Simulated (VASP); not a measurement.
A run of VASP 6.6.1 is set up as follows.

The input POSCAR:

```
Al3Ga5N8
1.0
    8.9050740000      0.0000000000      0.0000000000
    0.0000000000      8.9050740000      0.0000000000
    0.0000000000      0.0000000000      8.9050740000
Ga Al N
20 12 32
Direct
    0.0032810000      0.9991950000      0.0001770000
    0.0028270000      0.0007450000      0.5006610000
    0.0020730000      0.5006600000      0.0011970000
    0.4975570000      0.9991200000      0.9987370000
    0.4975930000      0.0006680000      0.5017530000
    0.4982910000      0.5007920000      0.9992450000
    0.4983620000      0.4990540000      0.5013400000
    0.2504080000      0.2499050000      0.0001280000
    0.2495580000      0.7489980000      0.5020650000
    0.7503280000      0.2511350000      0.0007810000
    0.7510540000      0.2513870000      0.5000950000
    0.7501730000      0.7491200000      0.9995690000
    0.7511980000      0.7482630000      0.5009740000
    0.7509320000      0.0005220000      0.2507460000
    0.7498050000      0.9991950000      0.7500590000
    0.7502740000      0.5003030000      0.7499070000
    0.0029090000      0.2508680000      0.7491620000
    0.0024440000      0.7482970000      0.2507960000
    0.4982880000      0.2507370000      0.2513310000
    0.4979650000      0.7489360000      0.2496150000
    0.0023680000      0.4992600000      0.4995180000
    0.2494210000      0.2507030000      0.4999040000
    0.2500870000      0.7492690000      0.9982730000
    0.2500010000      0.0001760000      0.2497010000
    0.2499550000      0.9989540000      0.7502540000
    0.2483290000      0.4988940000      0.2510010000
    0.2502560000      0.5002100000      0.7490440000
    0.7516510000      0.4993820000      0.2507270000
    0.0022160000      0.2512840000      0.2513690000
    0.0027160000      0.7486640000      0.7500700000
    0.4971250000      0.2497520000      0.7493120000
    0.4974000000      0.7493780000      0.7506160000
    0.1257340000      0.1258590000      0.1309110000
    0.1322230000      0.1250930000      0.6256840000
    0.1323640000      0.6251790000      0.1252840000
    0.1224050000      0.6212110000      0.6276310000
    0.6234640000      0.1245410000      0.1249310000
    0.6227880000      0.1287800000      0.6274750000
    0.6281620000      0.6214560000      0.1278080000
    0.6209440000      0.6277480000      0.6283730000
    0.3718040000      0.3781470000      0.1279580000
    0.3712090000      0.3720620000      0.6277150000
    0.3683210000      0.8746350000      0.1244470000
    0.3745890000      0.8744390000      0.6311790000
    0.8767780000      0.3753660000      0.1308540000
    0.8789850000      0.3782500000      0.6225720000
    0.8760620000      0.8740760000      0.1253140000
    0.8797020000      0.8721980000      0.6277300000
    0.3686720000      0.1251110000      0.3754100000
    0.3738390000      0.1247570000      0.8695070000
    0.3709800000      0.6212700000      0.3732970000
    0.3715650000      0.6274190000      0.8717050000
    0.8789910000      0.1280250000      0.3733780000
    0.8765650000      0.1252680000      0.8751520000
    0.8765660000      0.6187740000      0.3755660000
    0.8788580000      0.6272990000      0.8728830000
    0.1258550000      0.3753180000      0.3760370000
    0.1286370000      0.3782670000      0.8731490000
    0.1289130000      0.8771430000      0.3731540000
    0.1286340000      0.8719080000      0.8719760000
    0.6273230000      0.3782100000      0.3729890000
    0.6213840000      0.3720020000      0.8718270000
    0.6243580000      0.8748500000      0.3760160000
    0.6214250000      0.8710120000      0.8724440000
```

The input INCAR.step1:

```
PREC = Accurate
ENCUT = 520
EDIFF = 1E-5
ISMEAR = -1
SIGMA = 0.05
LREAL = Auto
LASPH = T
NELM = 100
ALGO = Normal
ISIF = 2
LWAVE = T
LCHARG = F
NBANDS = 266
GGA = PE
LUSENCCL = F
```

File INCAR.step2:

```
PREC = Accurate
ENCUT = 520
EDIFF = 1E-6
ISMEAR = -1
SIGMA = 0.05
LREAL = Auto
LASPH = T
NELM = 100
ALGO = Normal
ISIF = 2
LWAVE = F
LCHARG = F
GGA = PE
LHFCALC = T
HFSCREEN = 0.2079
PRECFOCK = Fast
NBANDS = 266
ISTART = 1
LUSENCCL = F
```

File KPOINTS:

```
regular mesh
0
Gamma
  1 1 1
```

Potentials or basis: VASP PAW PBE potentials, release 64 (Ga_d, Al, N).

Command:

```sh
$ cat potpaw_PBE.64/Ga_d/POTCAR potpaw_PBE.64/Al/POTCAR potpaw_PBE.64/N/POTCAR > POTCAR
$ cp INCAR.step1 INCAR
$ mpirun -np 1 vasp_gam > vasp.out
$ cp INCAR.step2 INCAR
$ mpirun -np 1 vasp_gam > vasp.out
```

What does it give for the pressure?

-1.2 GPa.

Predict the band gap on the k mesh.

3.88 eV.

Predict the largest force.

0.097 eV/Å.

Forces on the atoms (eV/Å):
```
Ga  -0.037 -0.005  0.026
Ga   0.046  0.006 -0.016
Ga   0.047  0.020 -0.015
Ga  -0.006 -0.014 -0.029
Ga  -0.011 -0.005  0.012
Ga  -0.009 -0.033  0.012
Ga  -0.005  0.020 -0.030
Ga  -0.006  0.041 -0.002
Ga   0.004 -0.004 -0.013
Ga  -0.012 -0.027  0.008
Ga   0.024  0.042 -0.022
Ga   0.013 -0.003 -0.007
Ga  -0.013 -0.014  0.010
Ga   0.010 -0.001 -0.026
Ga  -0.008 -0.012  0.010
Ga   0.006  0.014 -0.030
Ga   0.014  0.025 -0.010
Ga   0.011  0.013 -0.014
Ga  -0.001  0.021 -0.024
Ga  -0.010 -0.034  0.019
Al  -0.032  0.006  0.054
Al   0.005 -0.008  0.059
Al   0.000  0.021  0.043
Al  -0.050  0.022  0.081
Al   0.083  0.033 -0.014
Al   0.076  0.050 -0.001
Al  -0.042  0.014  0.056
Al  -0.002 -0.003  0.053
Al   0.004  0.015  0.059
Al   0.003  0.009  0.013
Al   0.037  0.021  0.016
Al   0.032  0.027  0.009
N   -0.013 -0.033  0.051
N    0.038 -0.058 -0.027
N    0.043 -0.049 -0.035
N   -0.036 -0.049  0.013
N    0.004  0.002  0.020
N   -0.078  0.029  0.031
N    0.056 -0.049  0.028
N   -0.075  0.033  0.047
N   -0.068  0.032  0.053
N   -0.030 -0.046  0.018
N   -0.066  0.029 -0.015
N   -0.038 -0.037  0.071
N   -0.028 -0.022  0.059
N    0.033  0.019 -0.063
N   -0.002  0.007  0.007
N    0.035 -0.053  0.041
N   -0.055  0.003 -0.009
N    0.000 -0.006 -0.070
N   -0.028 -0.032 -0.016
N   -0.034  0.042 -0.064
N    0.034  0.040 -0.054
N    0.018  0.013  0.001
N    0.007 -0.076 -0.011
N    0.034  0.046 -0.044
N   -0.018 -0.035 -0.046
N    0.047  0.025 -0.059
N    0.031  0.040 -0.062
N    0.032 -0.058 -0.062
N    0.050  0.023 -0.053
N   -0.037 -0.019 -0.022
N    0.009  0.017  0.006
N   -0.037 -0.036 -0.021
```

Caveat: the k points lie up to 0.71 Å⁻¹ apart; the PAW data sets were made with another functional, which shifts forces and pressure a little. A k mesh can miss the band edges.

Time and hardware: the HSE06 single point behind this (64 atoms in its input) needed 6.4 min of wall time on one NVIDIA H100 GPU, with one MPI rank of Intel Xeon 8481C. The host was shared with other jobs, which can slow a run.
